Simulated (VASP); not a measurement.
# FePt (P4/mmm) in VASP: notebook

Runs on FePt. Level: PBE. Tasks: single point.

Program: VASP 6.6.1. These are calculated values, not measurements. Logs are shortened: lines on timing, memory, paths and dates and some standing lists are left out, and cuts for length are marked.

### Step 1. The cell of the first run

It takes space group P4/mmm (No. 123, tetragonal). The conventional cell has a = 2.693 Å, b = 2.693 Å, c = 3.714 Å, α = 90.00°, β = 90.00°, γ = 90.00°. Within 3.5 Å of Fe (site symmetry 4/mmm) lie 8 Pt at 2.66 Å and 4 Fe at 2.69 Å. Pt (site symmetry 4/mmm) has 8 Fe at 2.66 Å and 4 Pt at 2.69 Å within 3.5 Å.

### Step 2. Single point, PBE, collinear spin, ferromagnetic start (13.46 Å³/atom)

Input file INCAR:

```
PREC     = Accurate       # precision mode
ENCUT    = 520            # plane-wave cutoff, eV
EDIFF    = 1E-7           # SCF threshold, eV
ISMEAR   = 0              # smearing method
SIGMA    = 0.05           # smearing width, eV
LREAL    = F              # projectors in reciprocal space
LASPH    = T              # aspherical terms in the spheres
NELM     = 150            # most SCF steps
ALGO     = Fast           # electronic algorithm
ISIF     = 2              # what is computed and relaxed
LWAVE    = F              # write WAVECAR
LCHARG   = F              # write CHGCAR
ISPIN    = 2              # spin polarisation
MAGMOM   = 3.25 0         # initial moments
LORBIT   = 11             # projections on sites
LMAXMIX  = 4              # l up to which the mixer works
GGA      = PE             # functional
NBANDS   = 20             # bands
```

Input file KPOINTS:

```
Automatic mesh
0
Gamma
  16 16 12
```

Input file POSCAR:

```
FePt
1.0
    2.6926132707      0.0000000000      0.0000000000
    0.0000000000      2.6926132707      0.0000000000
    0.0000000000      0.0000000000      3.7139426374
Fe Pt
1 1
Direct
    0.0000000000      0.0000000000      0.0000000000
    0.5000000000      0.5000000000      0.5000000000
```

Potentials or basis: VASP PAW PBE potentials, release 64 (Fe, Pt).

Launch:

```
> cat potpaw_PBE.64/Fe/POTCAR potpaw_PBE.64/Pt/POTCAR > POTCAR
> mpirun -np 1 vasp_std > vasp.out
```

OUTCAR:

```text
PREC = Accurate
   ENCUT = 520
   EDIFF = 1E-7
   ISMEAR = 0
   LREAL = F
   LASPH = T
   NELM = 150
   ISIF = 2
   ISPIN = 2
   LORBIT = 11
   GGA = PE

 ion  position               nearest neighbor table
   1  0.000  0.000  0.000-   2 2.66   2 2.66   2 2.66   2 2.66   2 2.66   2 2.66   2 2.66   2 2.66

   2  0.500  0.500  0.500-   1 2.66   1 2.66   1 2.66   1 2.66   1 2.66   1 2.66   1 2.66   1 2.66

  LATTYP: Found a simple tetragonal cell.
 ALAT       =     2.6926132707
 C/A-ratio  =     1.3793078560

  Lattice vectors:

 A1 = (   2.6926132707,   0.0000000000,   0.0000000000)
 A2 = (   0.0000000000,   2.6926132707,   0.0000000000)
 A3 = (   0.0000000000,   0.0000000000,   3.7139426374)

Analysis of symmetry for initial positions (statically):
=====================================================================
 Subroutine PRICEL returns:
 Original cell was already a primitive cell.

 Routine SETGRP: Setting up the symmetry group for a
 simple tetragonal supercell.

 Subroutine GETGRP returns: Found 16 space group operations
 (whereof 16 operations were pure point group operations)
 out of a pool of 16 trial point group operations.

The static configuration has the point symmetry D_4h.

Analysis of symmetry for dynamics (positions and initial velocities):
=====================================================================
 Subroutine PRICEL returns:
 Original cell was already a primitive cell.

 Routine SETGRP: Setting up the symmetry group for a
 simple tetragonal supercell.

 Subroutine GETGRP returns: Found 16 space group operations
 (whereof 16 operations were pure point group operations)
 out of a pool of 16 trial point group operations.

The dynamic configuration has the point symmetry D_4h.

Analysis of structural, dynamic, and magnetic symmetry:
=====================================================================
 Subroutine PRICEL returns:
 Original cell was already a primitive cell.

 Routine SETGRP: Setting up the symmetry group for a
 simple tetragonal supercell.

 Subroutine GETGRP returns: Found 16 space group operations
 (whereof 16 operations were pure point group operations)
 out of a pool of 16 trial point group operations.

The overall configuration has the point symmetry D_4h.

 Subroutine INISYM returns: Found 16 space group operations
[... 114 lines left out ...]
   IALGO  =     68    algorithm
   IMIX   =      4    mixing-type and parameters
     AMIX     =   0.40;   BMIX     =  1.00
     AMIX_MAG =   1.60;   BMIX_MAG =  1.00
  volume/ion in A,a.u.               =      13.46        90.86
  Fermi-wavevector in a.u.,A,eV,Ry     =   1.431434  2.705018 27.878376  2.049003
  Thomas-Fermi vector in A             =   2.551171
   LORBIT       =     11    0 simple, 1 ext, 2 COOP (PROOUT), +10 PAW based schemes
   GGA     = PE    functional components
   LHFCALC =     F    Hartree Fock is set to
   AEXX    =    0.0000 exact exchange contribution
   IVDW    =     0    specifies the selected vdW correction
   LEPSILON=     F    determine dielectric tensor
   LRPA    =     F    only Hartree local field effects (RPA)
 spin polarized calculation
 RMM-DIIS sequential band-by-band and
 Gauss-broadening in eV      SIGMA  =   0.05
  energy-cutoff  :      520.00
  volume of cell :       26.93
 maximum number of plane-waves:       748
   NGX = 11   NGY = 11   NGZ = 13

 number of electron      18.0000009 magnetization       3.2282431

 Free energy of the ion-electron system (eV)
  ---------------------------------------------------
  ext. energy  EPLUGINS =         0.00000000
  ---------------------------------------------------
  free energy    TOTEN  =       -14.77922712 eV

  energy without entropy =      -14.77747243  energy(sigma->0) =      -14.77834978

 E-fermi :   9.0410     XC(G=0): -13.1994

 val. band max:        9.0400586928   @ k =   0.1250   0.1250   0.0000
 cond. band min:       9.0454225566   @ k =   0.3750   0.3125   0.1667
 fundamental gap:      0.0053638638
 Fermi energy:         9.0410272051

 spin component 1

 k-point     1 :       0.0000    0.0000    0.0000
  band No.  band energies     occupation
      1      -0.7472      1.00000
      2       2.5016      1.00000
      3       2.6610      1.00000
      4       5.5665      1.00000
      5       5.5665      1.00000
      6       6.0731      1.00000
[... 541 lines left out ...]
     19      31.1869      0.00000
     20      32.5315      0.00000

 [... further k-points ...]

 spin component 2

 k-point     1 :       0.0000    0.0000    0.0000
  band No.  band energies     occupation
      1      -0.6145      1.00000
      2       3.0301      1.00000
      3       3.0566      1.00000
      4       6.6298      1.00000
      5       6.6298      1.00000
      6       8.1570      1.00000
[... 541 lines left out ...]
     19      31.8271      0.00000
     20      33.0745      0.00000

 [... further k-points ...]

------------------------ aborting loop because EDIFF is reached ----------------------------------------

  FORCE on cell =-STRESS in cart. coord.  units (eV):
  Direction    XX          YY          ZZ          XY          YZ          ZX
  --------------------------------------------------------------------------------------
  -------------------------------------------------------------------------------------
  Total        1.4557731      1.4557731      1.4820820      0.0000000      0.0000000      0.0000000
  in kB       86.6205836     86.6205836     88.1860038      0.0000000      0.0000000      0.0000000
  external PRESSURE =      87.1423903 kB  Pullay stress =       0.0000000 kB

 VOLUME and BASIS-vectors are now :
 -----------------------------------------------------------------------------
  energy-cutoff  :      520.00
  volume of cell :       26.93
      direct lattice vectors                 reciprocal lattice vectors
     2.692613271  0.000000000  0.000000000     0.371386419  0.000000000  0.000000000
     0.000000000  2.692613271  0.000000000     0.000000000  0.371386419  0.000000000
     0.000000000  0.000000000  3.713942637     0.000000000  0.000000000  0.269255640

 POSITION                                       TOTAL-FORCE (eV/Angst)
 -----------------------------------------------------------------------------------
      0.00000      0.00000      0.00000         0.000000      0.000000      0.000000
      1.34631      1.34631      1.85697         0.000000      0.000000      0.000000
 -----------------------------------------------------------------------------------
    total drift:                               -0.000000      0.000000      0.000000

  FREE ENERGIE OF THE ION-ELECTRON SYSTEM (eV)
  ---------------------------------------------------
  free  energy   TOTEN  =       -14.7792271241 eV

  energy  without entropy=      -14.7774724340  energy(sigma->0) =      -14.77834978

 total charge

# of ion       s       p       d       tot
------------------------------------------
    1        0.418   0.471   6.148   7.037
    2        0.729   0.697   8.073   9.498
--------------------------------------------------
tot          1.146   1.168  14.221  16.535

 magnetization (x)

# of ion       s       p       d       tot
------------------------------------------
    1        0.004  -0.007   2.881   2.878
    2       -0.025  -0.069   0.418   0.323
--------------------------------------------------
tot         -0.022  -0.077   3.299   3.201
```

Run time: 2.5 min. Hardware: 1 thread of Intel Xeon 6975P-C (Granite Rapids), shared host; peak memory 0.36 GiB.

Results:

```yaml
Free_energy: -14.7792 eV
Pressure: 8.7 GPa
Net_moment: 3.23 μB per cell
Site_moments: Fe +2.88; Pt +0.32 μB
Valence_electrons_inside_the_program's_atomic_spheres: Fe 7.04; Pt 9.50
```

Levels at points of the mesh, in eV from the Fermi level:
Spin up:
```
           k point  band 8  band 9  band 10  band 11  band 12  band 13  band 14  band 15
(0.00, 0.00, 0.00)   -1.94   -0.48    -0.33    -0.33     2.17     9.89    11.96    11.96
(0.50, 0.00, 0.00)   -2.50   -2.11    -1.63     0.27     2.20    10.52    10.67    12.70
(0.50, 0.50, 0.00)   -0.43   -0.43     0.67     1.69     1.69     7.96    10.42    10.93
(0.00, 0.00, 0.50)   -2.28   -2.17    -2.17    -1.79    -0.80    15.70    15.92    16.49
(0.50, 0.00, 0.50)   -0.82   -0.61    -0.53    -0.48    -0.35     4.94     7.03    16.25
(0.50, 0.50, 0.50)   -1.81   -0.95     0.67     7.01     7.01     7.94     8.57     8.70
```
Spin down:
```
           k point  band 6  band 7  band 8  band 9  band 10  band 11
(0.00, 0.00, 0.00)   -0.88   -0.73    0.55    1.73     1.73     1.74
(0.50, 0.00, 0.00)   -1.37   -1.26   -0.96    0.54     0.72     2.53
(0.50, 0.50, 0.00)    1.30    1.69    1.78    1.79     1.79     1.83
(0.00, 0.00, 0.50)   -1.92   -1.50   -0.54    0.11     0.46     0.46
(0.50, 0.00, 0.50)   -0.50   -0.50   -0.44    0.98     1.52     1.63
(0.50, 0.50, 0.50)   -1.42   -1.42    0.76    1.05     1.79     7.72
```

Caveat: the cell stands under pressure; spin-orbit coupling is left out, which moves the levels of the heavy elements.

### Step 3. Single point, PBE, collinear spin, ferromagnetic start (13.74 Å³/atom)

This run uses another cell than the first one, of 13.74 Å³/atom.

Input file INCAR:

```
PREC = Accurate
ENCUT = 520
EDIFF = 1E-6
ISMEAR = 0
SIGMA = 0.05
LREAL = F
LASPH = T
NELM = 150
ALGO = Normal
ISIF = 2
LWAVE = F
LCHARG = F
ISPIN = 2
MAGMOM = 3.28 0
LORBIT = 11
LMAXMIX = 4
GGA = PE
NBANDS = 20
```

Input file KPOINTS:

```
regular mesh
0
Gamma
  16 16 12
```

Input file POSCAR:

```
FePt
1.0
    2.7111836042      0.0000000000      0.0000000000
    0.0000000000      2.7111836042      0.0000000000
    0.0000000000      0.0000000000      3.7395568443
Fe Pt
1 1
Direct
    0.0000000000      0.0000000000      0.0000000000
    0.5000000000      0.5000000000      0.5000000000
```

Potentials or basis: VASP PAW PBE potentials, release 64 (Fe, Pt).

Launch:

```
> cat potpaw_PBE.64/Fe/POTCAR potpaw_PBE.64/Pt/POTCAR > POTCAR
> mpirun -np 1 vasp_std > vasp.out
```

Run time: 2 min. Hardware: 1 thread of Intel Xeon 6975P-C (Granite Rapids), shared host; peak memory 0.36 GiB.

The run converged. Its results:

| Item | Value |
| --- | --- |
| Free energy | -14.8014 eV |
| Pressure | 3.9 GPa |
| Net moment | 3.26 μB per cell |
| Site moments | Fe +2.92; Pt +0.33 μB |
| Valence electrons inside the program's atomic spheres | Fe 6.99; Pt 9.45 |

Levels at points of the mesh, in eV from the Fermi level:
Spin up:
```tsv
k point	band 8	band 9	band 10	band 11	band 12	band 13	band 14	band 15
(0.00, 0.00, 0.00)	-1.96	-0.50	-0.39	-0.39	2.15	9.63	11.82	11.82
(0.50, 0.00, 0.00)	-2.52	-2.14	-1.61	0.19	2.11	10.38	10.49	12.45
(0.50, 0.50, 0.00)	-0.49	-0.49	0.62	1.68	1.68	7.74	10.14	10.83
(0.00, 0.00, 0.50)	-2.31	-2.13	-2.13	-1.84	-0.80	15.58	15.78	16.29
(0.50, 0.00, 0.50)	-0.86	-0.58	-0.52	-0.50	-0.40	4.77	6.82	16.21
(0.50, 0.50, 0.50)	-1.78	-1.03	0.62	6.89	6.89	7.77	8.43	8.53
```
Spin down:
| k point | band 5 | band 6 | band 7 | band 8 | band 9 | band 10 | band 11 | band 12 |
| --- | --- | --- | --- | --- | --- | --- | --- | --- |
| (0.00, 0.00, 0.00) | -2.35 | -0.84 | -0.72 | 0.56 | 1.69 | 1.69 | 1.71 | 2.33 |
| (0.50, 0.00, 0.00) | -2.46 | -1.35 | -1.21 | -0.90 | 0.55 | 0.72 | 2.44 | 2.61 |
| (0.50, 0.50, 0.00) | 0.99 | 1.26 | 1.66 | 1.74 | 1.74 | 1.75 | 1.81 | 1.81 |
| (0.00, 0.00, 0.50) | -1.88 | -1.88 | -1.43 | -0.54 | 0.14 | 0.47 | 0.47 | 1.47 |
| (0.50, 0.00, 0.50) | -2.20 | -0.48 | -0.46 | -0.40 | 0.94 | 1.49 | 1.60 | 1.64 |
| (0.50, 0.50, 0.50) | -1.52 | -1.36 | -1.36 | 0.77 | 1.00 | 1.75 | 7.59 | 7.59 |

Caveat: the cell stands under pressure; spin-orbit coupling is left out, which moves the levels of the heavy elements.
